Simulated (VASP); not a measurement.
A run of VASP 6.6.1:

The input INCAR:

```
SYSTEM = MgO
  PREC = Accurate
  ENCUT = 520
  EDIFF = 1E-7
  ISMEAR = 0
  SIGMA = 0.05
  LREAL = Auto
  LASPH = .True.
  NELM = 60
  ALGO = Normal
  ISIF = 2
  LWAVE = .False.
  LCHARG = .False.
  LDIPOL = .True.
  IDIPOL = 3
  DIPOL = 0.5 0.5 0.500
  GGA = PE
  IBRION = 2
  NSW = 90
  EDIFFG = -0.03
  KPAR = 2
```

KPOINTS

```
Automatic mesh
0
Gamma
  3 3 1
  0 0 0
```

File POSCAR:

```
MgO
1.0
    6.0158464379      0.0000000000      0.0000000000
    0.0000000000      6.0158464379      0.0000000000
    0.0000000000      0.0000000000     22.3807687162
Mg O
16 16
Selective dynamics
Direct
    0.2500000000      0.2500000000      0.3574497418  F F F
    0.2500000000      0.7500000000      0.3574497418  F F F
    0.7500000000      0.2500000000      0.3574497418  F F F
    0.7500000000      0.7500000000      0.3574497418  F F F
    0.5000000000      0.5000000000      0.4524832473  F F F
    0.5000000000      0.0000000000      0.4524832473  F F F
    0.0000000000      0.5000000000      0.4524832473  F F F
    0.0000000000      0.0000000000      0.4524832473  F F F
    0.7500000000      0.7500000000      0.5475167527  T T T
    0.7500000000      0.2500000000      0.5475167527  T T T
    0.2500000000      0.7500000000      0.5475167527  T T T
    0.2500000000      0.2500000000      0.5475167527  T T T
    0.0000000000      0.0000000000      0.6425502582  T T T
    0.0000000000      0.5000000000      0.6425502582  T T T
    0.5000000000      0.0000000000      0.6425502582  T T T
    0.5000000000      0.5000000000      0.6425502582  T T T
    0.5000000000      0.5000000000      0.3574497418  F F F
    0.5000000000      0.0000000000      0.3574497418  F F F
    0.0000000000      0.5000000000      0.3574497418  F F F
    0.0000000000      0.0000000000      0.3574497418  F F F
    0.7500000000      0.7500000000      0.4524832473  F F F
    0.7500000000      0.2500000000      0.4524832473  F F F
    0.2500000000      0.7500000000      0.4524832473  F F F
    0.2500000000      0.2500000000      0.4524832473  F F F
    0.0000000000      0.0000000000      0.5475167527  T T T
    0.0000000000      0.5000000000      0.5475167527  T T T
    0.5000000000      0.0000000000      0.5475167527  T T T
    0.5000000000      0.5000000000      0.5475167527  T T T
    0.2500000000      0.2500000000      0.6425502582  T T T
    0.2500000000      0.7500000000      0.6425502582  T T T
    0.7500000000      0.2500000000      0.6425502582  T T T
    0.7500000000      0.7500000000      0.6425502582  T T T
```

Potentials or basis: VASP PAW PBE potentials, release 64 (Mg, O).

Command:

```sh
$ cat potpaw_PBE.64/Mg/POTCAR potpaw_PBE.64/O/POTCAR > POTCAR
$ mpirun -np 2 vasp_std > vasp.out
```

Hardware: 2 MPI ranks on Intel(R) Xeon(R) Platinum 8259CL CPU @ 2.50GHz (Skylake/Cascade Lake), on a shared host.

Task: Estimate the wall time of this run.

Result: Run time: 22 min on 2 MPI ranks on Intel(R) Xeon(R) Platinum 8259CL CPU @ 2.50GHz (Skylake/Cascade Lake), with other jobs on the host, peak memory 0.92 GiB a rank. Counts: scf iterations 88, k points 3, ion steps 4.
